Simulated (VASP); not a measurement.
# Mo (R-3m) in VASP: single point with PBEsol+D4

Aim: the single point of Mo with PBEsol+D4.

All numbers are computed with VASP 6.6.1; they aren't measurements. Logs are shortened: lines on timing, memory, paths and dates and some standing lists are left out, and cuts for length are marked.

## (1) The cell of the first run

It takes space group R-3m (No. 166, trigonal). The conventional cell has a = 2.891 Å, b = 2.891 Å, c = 15.897 Å, α = 90.00°, β = 90.00°, γ = 120.00°. Mo (site symmetry -3m) has 6 Mo at 2.89 Å within 3.8 Å.

## (2) Single point, PBEsol+D4

File INCAR:

```
  ALGO = Normal
  EDIFF = 1E-6
  ENCUT = 500
  GGA = PS
  GGA_COMPAT = False
  ISIF = 2
  ISMEAR = 0
  IVDW = 13
  LASPH = True
  LCHARG = False
  LREAL = False
  LWAVE = False
  NBANDS = 13
  NELM = 120
  PREC = Accurate
  SIGMA = 0.1
```

File KPOINTS:

```
k-points
0
Gamma
  9 9 9
```

File POSCAR:

```
Mo
1.0
    1.4456900000      0.8346700000      5.2989940000
   -1.4456900000      0.8346700000      5.2989940000
    0.0000000000     -1.6693400000      5.2989940000
Mo
1
Direct
    0.5859230000      0.5859230000      0.5859230000
```

Potentials or basis: VASP PAW PBE potentials, release 64 (Mo_sv).

The run is started by

```bash
cat potpaw_PBE.64/Mo_sv/POTCAR > POTCAR
mpirun -np 1 vasp_std > vasp.out
```

OUTCAR:

```text
EDIFF = 1E-6
   ENCUT = 500
   GGA = PS
   ISIF = 2
   ISMEAR = 0
   IVDW = 13
   LASPH = True
   LREAL = False
   NELM = 120
   PREC = Accurate

 ion  position               nearest neighbor table
   1  0.586  0.586  0.586-

  LATTYP: Found a trigonal (rhomboedric) cell.
 ALAT       =     5.5557205651
 COS(alpha) =     0.8645746626

  Lattice vectors:

 A1 = (   1.4456900000,   0.8346700000,   5.2989940000)
 A2 = (  -1.4456900000,   0.8346700000,   5.2989940000)
 A3 = (   0.0000000000,  -1.6693400000,   5.2989940000)

Analysis of symmetry for initial positions (statically):
=====================================================================
 Subroutine PRICEL returns:
 Original cell was already a primitive cell.

 Routine SETGRP: Setting up the symmetry group for a
 trigonal (rhombohedral) supercell.

 Subroutine GETGRP returns: Found 12 space group operations
 (whereof  6 operations were pure point group operations)
 out of a pool of 12 trial point group operations.

The static configuration has the point symmetry C_3v.
 The point group associated with its full space group is D_3d.

Analysis of symmetry for dynamics (positions and initial velocities):
=====================================================================
 Subroutine PRICEL returns:
 Original cell was already a primitive cell.

 Routine SETGRP: Setting up the symmetry group for a
 trigonal (rhombohedral) supercell.

 Subroutine GETGRP returns: Found 12 space group operations
 (whereof  6 operations were pure point group operations)
 out of a pool of 12 trial point group operations.

The dynamic configuration has the point symmetry C_3v.
 The point group associated with its full space group is D_3d.

 Subroutine INISYM returns: Found 12 space group operations
 (whereof  6 operations are pure point group operations),
 and found     1 'primitive' translations

----------------------------------------------------------------------------------------

                                     Primitive cell

  volume of cell :      38.3650

  direct lattice vectors                    reciprocal lattice vectors
     1.445690000  0.834670000  5.298994000     0.345855612  0.199679714  0.062905022
    -1.445690000  0.834670000  5.298994000    -0.345855612  0.199679714  0.062905022
     0.000000000 -1.669340000  5.298994000     0.000000000 -0.399359427  0.062905022

  length of vectors
     5.555720565  5.555720565  5.555720786     0.404283483  0.404283483  0.404283309

  position of ions in fractional coordinates (direct lattice)
     0.585923000  0.585923000  0.585923000

  ion indices of the primitive-cell ions
   primitive index   ion index
                 1           1

----------------------------------------------------------------------------------------

 KPOINTS: k-points

Automatic generation of k-mesh.
 Grid dimensions read from file:
 generate k-points for:    9    9    9

 Generating k-lattice:

  Cartesian coordinates                     Fractional coordinates (reciprocal lattice)
     0.038428401  0.022186635  0.006989447     0.111111111  0.000000000  0.000000000
    -0.038428401  0.022186635  0.006989447     0.000000000  0.111111111  0.000000000
     0.000000000 -0.044373270  0.006989447     0.000000000  0.000000000  0.111111111

  Length of vectors
     0.044920387  0.044920387  0.044920368

  Shift w.r.t. Gamma in fractional coordinates (k-lattice)
     0.000000000  0.000000000  0.000000000

 Subroutine IBZKPT returns following result:
 ===========================================

 Found     85 irreducible k-points:

 Following reciprocal coordinates:
            Coordinates               Weight
  0.000000  0.000000  0.000000      1.000000
  0.111111 -0.000000  0.000000      6.000000
  0.222222 -0.000000  0.000000      6.000000
  0.333333 -0.000000  0.000000      6.000000
  0.444444 -0.000000  0.000000      6.000000
  0.111111  0.111111  0.000000      6.000000
[... 16 lines left out ...]
 -0.333333  0.333333  0.000000      6.000000
  0.444444  0.444444  0.000000      6.000000
 [... further k-points ...]
   k-points           NKPTS =     85   k-points in BZ     NKDIM =     85   number of bands    NBANDS=     13
   number of dos      NEDOS =    301   number of ions     NIONS =      1
   total plane-waves  NPLWV =  74088
   dimension x,y,z NGX =    42 NGY =   42 NGZ =   42
   dimension x,y,z NGXF=    84 NGYF=   84 NGZF=   84
   ions per type =               1
   NGX,Y,Z   is equivalent  to a cutoff of  12.57, 12.57, 12.57 a.u.
   NGXF,Y,Z  is equivalent  to a cutoff of  25.14, 25.14, 25.14 a.u.
 SYSTEM =  unknown system
   PREC   = accura    normal or accurate (medium, high low for compatibility)
   ISTART =      0    job   : 0-new  1-cont  2-samecut
   ICHARG =      2    charge: 1-file 2-atom 10-const
   ISPIN  =      1    spin polarized calculation?
   LNONCOLLINEAR =      F non collinear calculations
   LSORBIT =      F    spin-orbit coupling
   LASPH  =      T    aspherical Exc in radial PAW
   ENCUT  =  500.0 eV  36.75 Ry    6.06 a.u.  10.13 10.13 10.13*2*pi/ulx,y,z
   NELM   =    120;   NELMIN=  2; NELMDL= -5     # of ELM steps
   EDIFF  = 0.1E-05   stopping-criterion for ELM
   LREAL  =      F    real-space projection
[... 7 lines left out ...]
   TEBEG  =    0.0;   TEEND  =   0.0 temperature during run
   PSTRESS=    0.0 pullay stress
   NELECT =      14.0000    total number of electrons
   NUPDOWN=      -1.0000    fix difference up-down
   EMIN   =  10.00;   EMAX   =-10.00  energy-range for DOS
   EFERMI =   0.00;   METHOD = LEGACY
   ISMEAR =     0;   SIGMA  =   0.10  broadening in eV -4-tet -1-fermi 0-gaus
   EFERMI_NEDOS =   21; number of points for ismear=-14 and -15
   IALGO  =     38    algorithm
   IMIX   =      4    mixing-type and parameters
     AMIX     =   0.40;   BMIX     =  1.00
     AMIX_MAG =   1.60;   BMIX_MAG =  1.00
  volume/ion in A,a.u.               =      38.36       258.90
  Fermi-wavevector in a.u.,A,eV,Ry     =   1.169875  2.210742 18.621021  1.368606
  Thomas-Fermi vector in A             =   2.306341
   LORBIT       =      0    0 simple, 1 ext, 2 COOP (PROOUT), +10 PAW based schemes
   GGA     = PS    functional components
   LHFCALC =     F    Hartree Fock is set to
   AEXX    =    0.0000 exact exchange contribution
   IVDW    =    13    specifies the selected vdW correction
   LEPSILON=     F    determine dielectric tensor
   LRPA    =     F    only Hartree local field effects (RPA)
 non-spin polarized calculation
 Gauss-broadening in eV      SIGMA  =   0.10
  energy-cutoff  :      500.00
  volume of cell :       38.36
 maximum number of plane-waves:       986
 NGX is ok and might be reduce to    42

 number of electron      13.9999999 magnetization

 Free energy of the ion-electron system (eV)
  ---------------------------------------------------
  ext. energy  EPLUGINS =         0.00000000
  ---------------------------------------------------
  free energy    TOTEN  =        -8.34886524 eV

  energy without entropy =       -8.32578082  energy(sigma->0) =       -8.33732303

 E-fermi :   2.4136     XC(G=0):  -8.4129

 val. band max:        2.4134994587   @ k =  -0.2222  -0.4444   0.1111
 cond. band min:       2.4191630243   @ k =  -0.2222   0.4444   0.2222
 fundamental gap:      0.0056635655
 Fermi energy:         2.4135903046

 k-point     1 :       0.0000    0.0000    0.0000
  band No.  band energies     occupation
      1     -58.5959      2.00000
      2     -32.8528      2.00000
      3     -32.1155      2.00000
      4     -32.1155      2.00000
      5      -2.1941      2.00000
      6       0.8097      2.00000
      7       2.1213      1.99996
      8       2.1213      1.99996
      9       4.3267      0.00000
     10       4.3267      0.00000
     11       4.5810      0.00000
     12       8.9456      0.00000
     13      16.6650      0.00000

 k-point     2 :       0.1111   -0.0000    0.0000
  band No.  band energies     occupation
      1     -58.5831      2.00000
      2     -32.8399      2.00000
      3     -32.2108      2.00000
      4     -32.1375      2.00000
      5      -1.7539      2.00000
      6       1.0063      2.00000
      7       1.8362      2.00000
      8       2.4681      0.44055
      9       3.0327      0.00000
     10       4.2310      0.00000
     11       5.9585      0.00000
     12       9.1709      0.00000
     13      17.3988      0.00000

 k-point     3 :       0.2222   -0.0000    0.0000
  band No.  band energies     occupation
      1     -58.5504      2.00000
      2     -32.8070      2.00000
      3     -32.4476      2.00000
      4     -32.1931      2.00000
      5      -0.7649      2.00000
      6       1.3526      2.00000
      7       1.6838      2.00000
      8       1.8772      2.00000
      9       3.4392      0.00000
     10       3.9981      0.00000
     11       7.3364      0.00000
     12       9.9355      0.00000
     13      16.6941      0.00000

 k-point     4 :       0.3333   -0.0000    0.0000
  band No.  band energies     occupation
      1     -58.5129      2.00000
      2     -32.7694      2.00000
      3     -32.7096      2.00000
      4     -32.2555      2.00000
      5      -0.5678      2.00000
      6       0.9688      2.00000
      7       2.2518      1.97786
      8       2.7538      0.00000
      9       3.7479      0.00000
     10       4.7813      0.00000
     11       8.4933      0.00000
     12      11.2181      0.00000
     13      13.3805      0.00000

 k-point     5 :       0.4444   -0.0000    0.0000
  band No.  band energies     occupation
      1     -58.4883      2.00000
      2     -32.8768      2.00000
      3     -32.7447      2.00000
      4     -32.2959      2.00000
      5      -0.8339      2.00000
      6       0.5239      2.00000
      7       2.8919      0.00000
      8       3.5919      0.00000
      9       4.6681      0.00000
     10       5.8958      0.00000
     11       9.4471      0.00000
     12      10.5140      0.00000
     13      12.7612      0.00000
[... 257 lines left out ...]
 k-point    22 :      -0.4444    0.3333    0.0000
  band No.  band energies     occupation
      1     -58.4775      2.00000
      2     -32.7814      2.00000
      3     -32.7339      2.00000
      4     -32.4929      2.00000
      5       0.5249      2.00000
      6       0.9220      2.00000
      7       2.3969      1.18698
      8       2.4254      0.86724
      9       3.1609      0.00000
     10       8.3717      0.00000
     11      10.0196      0.00000
     12      11.0929      0.00000
     13      12.5534      0.00000

 k-point    23 :      -0.3333    0.3333    0.0000
  band No.  band energies     occupation
      1     -58.4709      2.00000
      2     -32.7273      2.00000
      3     -32.6665      2.00000
      4     -32.6665      2.00000
      5       1.5080      2.00000
      6       1.5428      2.00000
      7       1.5751      2.00000
      8       1.5901      2.00000
      9       3.1904      0.00000
     10      10.0135      0.00000
     11      10.5133      0.00000
     12      10.5997      0.00000
     13      11.8448      0.00000

 k-point    24 :       0.4444    0.4444    0.0000
  band No.  band energies     occupation
      1     -58.4883      2.00000
      2     -32.8768      2.00000
      3     -32.7447      2.00000
      4     -32.2959      2.00000
      5      -0.8309      2.00000
      6       0.4720      2.00000
      7       3.0281      0.00000
      8       3.6029      0.00000
      9       4.8254      0.00000
     10       5.8956      0.00000
     11       8.4543      0.00000
     12      10.9840      0.00000
     13      12.6287      0.00000

 [... further k-points ...]

------------------------ aborting loop because EDIFF is reached ----------------------------------------

  DFT-D4 for vdW energy calculation

  Edisp (eV):   -0.15585

  FORCE on cell =-STRESS in cart. coord.  units (eV):
  Direction    XX          YY          ZZ          XY          YZ          ZX
  --------------------------------------------------------------------------------------
  -------------------------------------------------------------------------------------
  Total      -6.68052    -6.68052    -0.73463     0.00000     0.00000    -0.00000
  in kB    -278.98823  -278.98856   -30.67945     0.00000     0.00000    -0.00000
  external pressure =     -196.22 kB  Pullay stress =        0.00 kB

 VOLUME and BASIS-vectors are now :
 -----------------------------------------------------------------------------
  energy-cutoff  :      500.00
  volume of cell :       38.36
      direct lattice vectors                 reciprocal lattice vectors
     1.445690000  0.834670000  5.298994000     0.345855612  0.199679714  0.062905022
    -1.445690000  0.834670000  5.298994000    -0.345855612  0.199679714  0.062905022
     0.000000000 -1.669340000  5.298994000     0.000000000 -0.399359427  0.062905022

 POSITION                                       TOTAL-FORCE (eV/Angst)
 -----------------------------------------------------------------------------------
      0.00000      0.00000      9.31441         0.000000      0.000000     -0.000000
 -----------------------------------------------------------------------------------
    total drift:                                0.000000      0.000000     -0.000017

  FREE ENERGIE OF THE ION-ELECTRON SYSTEM (eV)
  ---------------------------------------------------
  free  energy   TOTEN  =        -8.5047163585 eV

  energy  without entropy=       -8.4816319317  energy(sigma->0) =       -8.49317415
```

It took 94 s on 1 thread of Intel Xeon 8259CL, shared host; peak memory 0.26 GiB.

Results:

| Quantity | Value |
| --- | --- |
| Free energy | -8.5047 eV |
| Pressure | -19.6 GPa |
| Band gap on the k mesh | zero (bands 7 and 8 overlap by 1.55 eV) |
| Dispersion energy per atom | -0.156 eV |

Levels at points of the mesh, in eV from the Fermi level:
| k point | band 5 | band 6 | band 7 | band 8 | band 9 | band 10 |
| --- | --- | --- | --- | --- | --- | --- |
| (0.00, 0.00, 0.00) | -4.61 | -1.60 | -0.29 | -0.29 | 1.91 | 1.91 |

Caveat: the stress differs along the axes, from -28 to -3 GPa; the PAW data sets were made with another functional, which shifts forces and pressure a little.
